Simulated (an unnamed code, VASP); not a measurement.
**One calculation of YbN, two programs**

INCAR

```
ALGO = Normal
EDIFF = 1E-6
ENCUT = 520
GGA = PS
ISIF = 2
ISMEAR = 0
ISPIN = 2
LASPH = T
LCHARG = F
LDAU = T
LDAUJ = 0 0
LDAUL = 3 -1
LDAUPRINT = 1
LDAUTYPE = 2
LDAUU = 6 0
LMAXMIX = 6
LORBIT = 11
LREAL = F
LWAVE = F
MAGMOM = 1.16 0
NBANDS = 26
NELM = 150
PREC = Accurate
SIGMA = 0.05
```

The input KPOINTS:

```
k-points
0
Gamma
  6 6 6
```

Contents of POSCAR:

```
YbN
1.0
    2.9096680100      0.0000000000      0.0000000000
    0.0000000000      2.9096680100      0.0000000000
    0.0000000000      0.0000000000      2.9096680100
Yb N
1 1
Direct
    0.0000000000      0.0000000000      0.0000000000
    0.5000000000      0.5000000000      0.5000000000
```

The input input.yaml:

```yaml
crystal:
  lattice:
    - [2.90966801, 0.0, 0.0]
    - [0.0, 2.90966801, 0.0]
    - [0.0, 0.0, 2.90966801]
  atoms:
    - { symbol: Yb, position: [0.0, 0.0, 0.0], spin: 1.16 }
    - { symbol: "N", position: [0.5, 0.5, 0.5] }
hamiltonian:
  xc: pbesol
  pseudopotentials: { kind: paw }
  hubbard: { sites: [{ species: Yb, l: f, u_eff: 6.0 }] }
magnetization:
  spin_polarized: true
kpoints:
  mp_grid: { grid: [6, 6, 6] }
scf:
  occupations: { method: gaussian, width: 0.05 }
output:
  forces: true
  stress: true
  eigenvalues: true
  write_density: true
  write_potential: true
  elf: true
  volumetric_format: npy
```

Alike in both runs: task single point; functional PBEsol; k mesh 6 × 6 × 6; occupations gaussian, width 0.05 eV; collinear spin; Hubbard terms Yb f U = 6.0 eV.

|  | VASP | unnamed code |
| --- | --- | --- |
| version | VASP 6.6.1 | unnamed code |
| potentials or method | VASP PAW PBE potentials, release 64 (Yb, N) | unnamed-code PAW |
| plane-wave cutoff (eV) | 520 | 420 |
| valence electrons in the cell | 29 | 29 |

VASP gave:

| Property | Result |
| --- | --- |
| gap on the k mesh at the Fermi level (eV) | none |
| pressure (GPa) | -2.2 |
| net moment per atom (μB) | 0.48 |
| size of the moment on the site where the two differ most (μB) | 0.67 |

Q: Which values does the unnamed code return?

A: gap on the k mesh at the Fermi level (eV): none; pressure (GPa): 3.9; net moment per atom (μB): 0.42; size of the moment on the site where the two differ most (μB): 0.51.

VASP's potentials were made for PBE, not for PBEsol. Site moments also hang on the region over which each program counts them. The programs project onto different local orbitals, so the same U acts differently, and such runs can settle in different states. A gap of «none» marks a metal or a gap that the smearing closes.

Neither program's run includes spin-orbit coupling. Noted on the unnamed code's run: the magnetic or orbital state may not be the lowest.

Cost of the runs:

|  | VASP | unnamed code |
| --- | --- | --- |
| wall time | not given | 11 s |
| run on | 1 core | 2 threads |
| processor | AMD EPYC 7R13 (Zen 3) | Intel Xeon 6975P-C (Granite Rapids) |
| launch command | `mpirun -np 1 vasp_std > vasp.out` | `dft run input.yaml --threads 2 --pin off --max-ram 5632MiB --backend cpu --events-out ev --progress --plain --runs-dir out` |

Each run was timed once on a shared host, so it is rough. A time includes anything else that the run computed. The unnamed code was a development build. These times show the scale of the cost.
